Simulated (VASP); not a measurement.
# TiSeS in VASP: notebook

TiSeS is run at these levels: PBE+D3(BJ); tasks: single point.

Everything below comes from runs of VASP 6.6.1. Logs are shortened: lines on timing, memory, paths and dates and some standing lists are left out, and cuts for length are marked.

### 1 The cell of the first run

The cell holds a slab with vacuum, 3 atoms: a = 3.384 Å, b = 3.384 Å, c = 32.000 Å, α = 90.00°, β = 90.00°, γ = 120.00°.

### 2 Single point, PBE+D3(BJ)

INCAR

```
  PREC = Accurate
  ENCUT = 400
  EDIFF = 1E-6
  ISMEAR = 0
  SIGMA = 0.1
  LREAL = F
  LASPH = T
  NELM = 120
  ALGO = Normal
  ISIF = 2
  LWAVE = F
  LCHARG = F
  LDIPOL = T
  IDIPOL = 3
  DIPOL = 0.5 0.5 0.500
  GGA = PE
  IVDW = 12
  NBANDS = 19
  GGA_COMPAT = F
  NELMDL = -8
```

KPOINTS

```
Automatic mesh
0
Gamma
  6 6 1
```

POSCAR

```
TiSeS
1.0
    3.3839484117      0.0000000000      0.0000000000
   -1.6919742059      2.9305852897      0.0000000000
    0.0000000000      0.0000000000     32.0000000000
Ti S Se
1 1 1
Direct
    0.0000000000      0.0000000000      0.5029157332
    0.3333333333      0.6666666667      0.5472622109
    0.3333333333      0.6666666667      0.4498220560
```

Potentials or basis: VASP PAW PBE potentials, release 64 (Ti_sv, S, Se).

The run is started by

```bash
cat potpaw_PBE.64/Ti_sv/POTCAR potpaw_PBE.64/S/POTCAR potpaw_PBE.64/Se/POTCAR > POTCAR
mpirun -np 1 vasp_std > vasp.out
```

OUTCAR:

```text
PREC = Accurate
   ENCUT = 400
   EDIFF = 1E-6
   ISMEAR = 0
   LREAL = F
   LASPH = T
   NELM = 120
   ISIF = 2
   GGA = PE
   IVDW = 12
   NELMDL = -8
 IVDW          = 12

 ion  position               nearest neighbor table
   1  0.000  0.000  0.503-   2 2.41   2 2.41   2 2.41   3 2.59   3 2.59   3 2.59
   2  0.333  0.667  0.547-   1 2.41   1 2.41   1 2.41
   3  0.333  0.667  0.450-   1 2.59   1 2.59   1 2.59

  LATTYP: Found a hexagonal cell.
 ALAT       =     3.3839484117
 C/A-ratio  =     9.4564089362

  Lattice vectors:

 A1 = (   3.3839484117,   0.0000000000,   0.0000000000)
 A2 = (  -1.6919742059,   2.9305852897,   0.0000000000)
 A3 = (   0.0000000000,   0.0000000000,  32.0000000000)

Analysis of symmetry for initial positions (statically):
=====================================================================
 Subroutine PRICEL returns:
 Original cell was already a primitive cell.

 Routine SETGRP: Setting up the symmetry group for a
 hexagonal supercell.

 Subroutine GETGRP returns: Found  6 space group operations
 (whereof  6 operations were pure point group operations)
 out of a pool of 24 trial point group operations.

The static configuration has the point symmetry C_3v.

Analysis of symmetry for dynamics (positions and initial velocities):
=====================================================================
 Subroutine PRICEL returns:
 Original cell was already a primitive cell.

 Routine SETGRP: Setting up the symmetry group for a
 hexagonal supercell.

 Subroutine GETGRP returns: Found  6 space group operations
 (whereof  6 operations were pure point group operations)
 out of a pool of 24 trial point group operations.

The dynamic configuration has the point symmetry C_3v.

 Subroutine INISYM returns: Found  6 space group operations
 (whereof  6 operations are pure point group operations),
 and found     1 'primitive' translations

----------------------------------------------------------------------------------------

                                     Primitive cell

  volume of cell :     317.3424

  direct lattice vectors                    reciprocal lattice vectors
     3.383948412  0.000000000  0.000000000     0.295512779  0.170614383  0.000000000
    -1.691974206  2.930585290  0.000000000     0.000000000  0.341228765  0.000000000
[... 74 lines left out ...]
   NFREE  =      0    steps in history (QN), initial steepest desc. (CG)
   ISIF   =      2    stress and relaxation
   ISYM   =      2    0-nonsym 1-usesym 2-fastsym
   POTIM  = 0.5000    time-step for ionic-motion
   TEBEG  =    0.0;   TEEND  =   0.0 temperature during run
   PSTRESS=    0.0 pullay stress
   NELECT =      24.0000    total number of electrons
   NUPDOWN=      -1.0000    fix difference up-down
   EMIN   =  10.00;   EMAX   =-10.00  energy-range for DOS
   EFERMI =   0.00;   METHOD = LEGACY
   ISMEAR =     0;   SIGMA  =   0.10  broadening in eV -4-tet -1-fermi 0-gaus
   EFERMI_NEDOS =   21; number of points for ismear=-14 and -15
   IALGO  =     38    algorithm
   IMIX   =      4    mixing-type and parameters
     AMIX     =   0.40;   BMIX     =  1.00
     AMIX_MAG =   1.60;   BMIX_MAG =  1.00
  volume/ion in A,a.u.               =     105.78       713.84
  Fermi-wavevector in a.u.,A,eV,Ry     =   0.692313  1.308282  6.521238  0.479297
  Thomas-Fermi vector in A             =   1.774211
   LORBIT       =      0    0 simple, 1 ext, 2 COOP (PROOUT), +10 PAW based schemes
   GGA     = PE    functional components
   LHFCALC =     F    Hartree Fock is set to
   AEXX    =    0.0000 exact exchange contribution
   IVDW    =    12    specifies the selected vdW correction
   LEPSILON=     F    determine dielectric tensor
   LRPA    =     F    only Hartree local field effects (RPA)
 non-spin polarized calculation
 Gauss-broadening in eV      SIGMA  =   0.10
  energy-cutoff  :      400.00
  volume of cell :      317.34
 maximum number of plane-waves:      5865
 NGX is ok and might be reduce to    24
   NGX = 11   NGY = 11   NGZ =105

 dipolmoment           0.000000      0.000000      0.000382 electrons x Angstroem

 number of electron      24.0000002 magnetization

 dipolmoment           0.000000      0.000000     -0.001785 electrons x Angstroem

 Free energy of the ion-electron system (eV)
  ---------------------------------------------------
  ext. energy  EPLUGINS =         0.00000000
  ---------------------------------------------------
  free energy    TOTEN  =       -18.69597086 eV

  energy without entropy =      -18.69596296  energy(sigma->0) =      -18.69596691

 E-fermi :  -3.8614     XC(G=0):  -2.2754

 val. band max:       -4.1202963953   @ k =   0.0000   0.0000   0.0000
 cond. band min:      -3.5929482161   @ k =   0.5000   0.0000   0.0000
 fundamental gap:      0.5273481792
 Fermi energy:        -3.8614175009

 k-point     1 :       0.0000    0.0000    0.0000
  band No.  band energies     occupation
      1     -60.9494      2.00000
      2     -37.1966      2.00000
      3     -37.1966      2.00000
      4     -37.1230      2.00000
      5     -17.3173      2.00000
      6     -16.2283      2.00000
[... 131 lines left out ...]
      6     -15.1631      2.00000
[... 11 lines left out ...]
     18       2.4244      0.00000
     19       3.4959      0.00000

------------------------ aborting loop because EDIFF is reached ----------------------------------------

 vacuum level on the upper side and lower side of the slab       (xc-potential included)        -0.023         0.008

 Edisp (eV)   -0.88357

 E8    (eV) :    -0.3960

  FORCE on cell =-STRESS in cart. coord.  units (eV):
  Direction    XX          YY          ZZ          XY          YZ          ZX
  --------------------------------------------------------------------------------------
  -------------------------------------------------------------------------------------
  Total      -0.04867    -0.04867    -0.03028     0.00000     0.00000    -0.00000
  in kB      -0.24574    -0.24574    -0.15289     0.00000     0.00000    -0.00000
  external pressure =       -0.21 kB  Pullay stress =        0.00 kB

 VOLUME and BASIS-vectors are now :
 -----------------------------------------------------------------------------
  energy-cutoff  :      400.00
  volume of cell :      317.34
      direct lattice vectors                 reciprocal lattice vectors
     3.383948412  0.000000000  0.000000000     0.295512779  0.170614383  0.000000000
    -1.691974206  2.930585290  0.000000000     0.000000000  0.341228765  0.000000000
     0.000000000  0.000000000 32.000000000     0.000000000  0.000000000  0.031250000

 POSITION                                       TOTAL-FORCE (eV/Angst)
 -----------------------------------------------------------------------------------
      0.00000      0.00000     16.09330         0.000000      0.000000      0.003111
     -0.00000      1.95372     17.51239        -0.000000     -0.000000      0.018796
     -0.00000      1.95372     14.39431         0.000000      0.000000     -0.021907
 -----------------------------------------------------------------------------------
    total drift:                                0.000000     -0.000000      0.001116

  FREE ENERGIE OF THE ION-ELECTRON SYSTEM (eV)
  ---------------------------------------------------
  free  energy   TOTEN  =       -19.5795439958 eV

  energy  without entropy=      -19.5795360951  energy(sigma->0) =      -19.57954005

 vacuum level on the upper side and lower side of the slab         2.045         2.078
```

stdout:

```text
POSCAR found type information on POSCAR TiS Se
 POSCAR found :  3 types and       3 ions
 scaLAPACK will be used
 LDA part: xc-table for (Slater+PW92), standard interpolation
 POSCAR, INCAR and KPOINTS ok, starting setup
 FFT: planning ... GRIDC
 FFT: planning ... GRID_SOFT
 FFT: planning ... GRID
 WAVECAR not read
 entering main loop
```

Run time: 78 s. Hardware: 1 thread of Intel Xeon 8481C, shared host; peak memory 0.35 GiB.

Results:

```
Free energy                : -19.5795 eV
Largest force              : 0.022 eV/Å
Band gap on the k mesh     : 0.53 eV (least direct gap 0.88 eV)
Dispersion energy per atom : -0.295 eV
```

Forces on the atoms (eV/Å):
```
Ti   0.000  0.000  0.003
S    0.000  0.000  0.019
Se   0.000  0.000 -0.022
```

Levels at points of the mesh, in eV from the valence-band top:
| k point | band 10 | band 11 | band 12 | band 13 | band 14 | band 15 |
| --- | --- | --- | --- | --- | --- | --- |
| (0.00, 0.00, 0.00) | -0.85 | 0.00 | 0.00 | 1.56 | 3.12 | 3.12 |
| (0.50, 0.00, 0.00) | -1.87 | -0.63 | -0.35 | 0.53 | 2.38 | 2.71 |

### 3 Single point, PBE+D3(BJ)

INCAR

```
SYSTEM = TiSeS
PREC = Accurate
ENCUT = 400
EDIFF = 1E-6
ISMEAR = 0
SIGMA = 0.02
LREAL = .False.
LASPH = .True.
NELM = 120
ALGO = Normal
ISIF = 2
LWAVE = .False.
LCHARG = .False.
LDIPOL = .True.
IDIPOL = 3
DIPOL = 0.5 0.5 0.500
GGA = PE
IVDW = 12
NBANDS = 19
GGA_COMPAT = .False.
NELMDL = -8
```

KPOINTS

```
Automatic mesh
0
Gamma
  12 12 1
  0 0 0
```

POSCAR is that of step 2.

Potentials or basis: VASP PAW PBE potentials, release 64 (Ti_sv, S, Se).

The run is started by

```bash
cat potpaw_PBE.64/Ti_sv/POTCAR potpaw_PBE.64/S/POTCAR potpaw_PBE.64/Se/POTCAR > POTCAR
mpirun -np 1 vasp_std > vasp.out
```

OUTCAR:

```text
SYSTEM = TiSeS
   PREC = Accurate
   ENCUT = 400
   EDIFF = 1E-6
   ISMEAR = 0
   LREAL = .False.
   LASPH = .True.
   NELM = 120
   ISIF = 2
   GGA = PE
   IVDW = 12
   NELMDL = -8
 IVDW          = 12

 ion  position               nearest neighbor table
   1  0.000  0.000  0.503-   2 2.41   2 2.41   2 2.41   3 2.59   3 2.59   3 2.59
   2  0.333  0.667  0.547-   1 2.41   1 2.41   1 2.41
   3  0.333  0.667  0.450-   1 2.59   1 2.59   1 2.59

  LATTYP: Found a hexagonal cell.
 ALAT       =     3.3839484117
 C/A-ratio  =     9.4564089362

  Lattice vectors:

 A1 = (   3.3839484117,   0.0000000000,   0.0000000000)
 A2 = (  -1.6919742059,   2.9305852897,   0.0000000000)
 A3 = (   0.0000000000,   0.0000000000,  32.0000000000)

Analysis of symmetry for initial positions (statically):
=====================================================================
 Subroutine PRICEL returns:
 Original cell was already a primitive cell.

 Routine SETGRP: Setting up the symmetry group for a
 hexagonal supercell.

 Subroutine GETGRP returns: Found  6 space group operations
[... 168 lines left out ...]
 val. band max:       -4.1247664308   @ k =   0.0000   0.0000   0.0000
 cond. band min:      -3.6167448411   @ k =   0.4167  -0.0000   0.0000
 fundamental gap:      0.5080215897
 Fermi energy:        -4.0261775935

 k-point     1 :       0.0000    0.0000    0.0000
  band No.  band energies     occupation
      1     -60.9519      2.00000
      2     -37.2003      2.00000
      3     -37.2003      2.00000
      4     -37.1223      2.00000
      5     -17.3225      2.00000
      6     -16.2329      2.00000
[... 395 lines left out ...]
      6     -15.1713      2.00000
[... 11 lines left out ...]
     18       2.4223      0.00000
     19       3.4933      0.00000

------------------------ aborting loop because EDIFF is reached ----------------------------------------

 vacuum level on the upper side and lower side of the slab       (xc-potential included)        -0.020         0.004

 Edisp (eV)   -0.88357

 E8    (eV) :    -0.3960

  FORCE on cell =-STRESS in cart. coord.  units (eV):
  Direction    XX          YY          ZZ          XY          YZ          ZX
  --------------------------------------------------------------------------------------
  -------------------------------------------------------------------------------------
  Total      -0.14409    -0.14409     0.04748     0.00000    -0.00000     0.00000
  in kB      -0.72749    -0.72749     0.23972     0.00000    -0.00000     0.00000
  external pressure =       -0.41 kB  Pullay stress =        0.00 kB

 VOLUME and BASIS-vectors are now :
 -----------------------------------------------------------------------------
  energy-cutoff  :      400.00
  volume of cell :      317.34
      direct lattice vectors                 reciprocal lattice vectors
     3.383948412  0.000000000  0.000000000     0.295512779  0.170614383  0.000000000
    -1.691974206  2.930585290  0.000000000     0.000000000  0.341228765  0.000000000
     0.000000000  0.000000000 32.000000000     0.000000000  0.000000000  0.031250000

 POSITION                                       TOTAL-FORCE (eV/Angst)
 -----------------------------------------------------------------------------------
      0.00000      0.00000     16.09330        -0.000000      0.000000      0.021137
     -0.00000      1.95372     17.51239         0.000000     -0.000000      0.034131
     -0.00000      1.95372     14.39431        -0.000000      0.000000     -0.055268
 -----------------------------------------------------------------------------------
    total drift:                                0.000000     -0.000000      0.001122

  FREE ENERGIE OF THE ION-ELECTRON SYSTEM (eV)
  ---------------------------------------------------
  free  energy   TOTEN  =       -19.5866933930 eV

  energy  without entropy=      -19.5866933930  energy(sigma->0) =      -19.58669339

 vacuum level on the upper side and lower side of the slab         2.049         2.074
```

stdout:

```text
POSCAR found type information on POSCAR TiS Se
 POSCAR found :  3 types and       3 ions
 scaLAPACK will be used
 LDA part: xc-table for (Slater+PW92), standard interpolation
 POSCAR, INCAR and KPOINTS ok, starting setup
 FFT: planning ... GRIDC
 FFT: planning ... GRID_SOFT
 FFT: planning ... GRID
 WAVECAR not read
 entering main loop
```

Wall time 3.1 min (1 thread of Intel Xeon 8481C, shared host); peak memory 0.39 GiB.

What came out:

| Property | Result |
| --- | --- |
| Free energy | -19.5867 eV |
| Largest force | 0.055 eV/Å |
| Band gap on the k mesh | 0.51 eV (least direct gap 0.88 eV) |
| Dispersion energy per atom | -0.295 eV |

Forces in eV/Å, atoms in the order of the input:
```
Ti   0.000  0.000  0.021
S    0.000  0.000  0.034
Se   0.000  0.000 -0.055
```

### 4 Single point, PBE+D3(BJ)

This run uses another cell than the first one.

INCAR

```
SYSTEM = TiSeS
ALGO = Normal
DIPOL = 0.5 0.5 0.500
EDIFF = 1E-6
ENCUT = 400
GGA = PE
GGA_COMPAT = .False.
IDIPOL = 3
ISIF = 2
ISMEAR = 0
IVDW = 12
LASPH = .True.
LCHARG = .False.
LDIPOL = .True.
LREAL = .False.
LWAVE = .False.
NBANDS = 19
NELM = 120
NELMDL = -8
PREC = Accurate
SIGMA = 0.1
```

KPOINTS

```
k-points
0
Gamma
  6 6 1
  0 0 0
```

POSCAR

```
TiSeS
1.0
    3.5130296000      0.0000000000      0.0000000000
   -1.7565148000      3.0423728778      0.0000000000
    0.0000000000      0.0000000000     32.0000000000
Ti S Se
1 1 1
Direct
    0.0000000000      0.0000000000      0.5000000000
    0.3333333333      0.6666666667      0.5515329492
    0.3333333333      0.6666666667      0.4484670508
```

The run is started by

```bash
cat potpaw_PBE.64/Ti_sv/POTCAR potpaw_PBE.64/S/POTCAR potpaw_PBE.64/Se/POTCAR > POTCAR
mpirun -np 1 vasp_std > vasp.out
```

It took 75 s on 1 thread of Intel Xeon 8481C, shared host; peak memory 0.36 GiB.

The run converged. Its results:

- Free energy: -19.1927 eV
- Largest force: 2.129 eV/Å
- Band gap on the k mesh: 0.72 eV (least direct gap 0.99 eV)
- Dispersion energy per atom: -0.267 eV

Forces in eV/Å, atoms in the order of the input:
```
Ti   0.000  0.000  1.553
S    0.000  0.000 -2.129
Se   0.000  0.000  0.576
```

Levels at points of the mesh, in eV from the valence-band top:
```tsv
k point	band 9	band 10	band 11	band 12	band 13	band 14	band 15	band 16
(0.00, 0.00, 0.00)	-0.74	-0.52	0.00	0.00	1.47	2.70	2.70	3.14
(0.50, 0.00, 0.00)	-2.31	-1.19	-0.45	-0.27	0.72	2.21	2.52	3.47
```

### 5 Overview

```csv
cell,k mesh,smearing,gap on the mesh (eV),largest force (eV/Å)
"a = 3.384, b = 3.384, c = 32.000 Å, angles 90.0, 90.0, 120.0°, 3 atoms, atomic positions A",6 × 6 × 1,gaussian 0.1 eV,0.53,0.02
"a = 3.384, b = 3.384, c = 32.000 Å, angles 90.0, 90.0, 120.0°, 3 atoms, atomic positions A",12 × 12 × 1,gaussian 0.02 eV,0.51,0.06
"a = 3.513, b = 3.513, c = 32.000 Å, angles 90.0, 90.0, 120.0°, 3 atoms, atomic positions B",6 × 6 × 1,gaussian 0.1 eV,0.72,2.13
```

Alike in all rows: task single point; level PBE+D3(BJ); potentials or basis VASP PAW PBE potentials, release 64 (Ti_sv, S, Se); no spin polarisation; cutoff (eV) 400.

Total energies depend on the potentials used, so only differences within one code and one set of settings carry meaning.
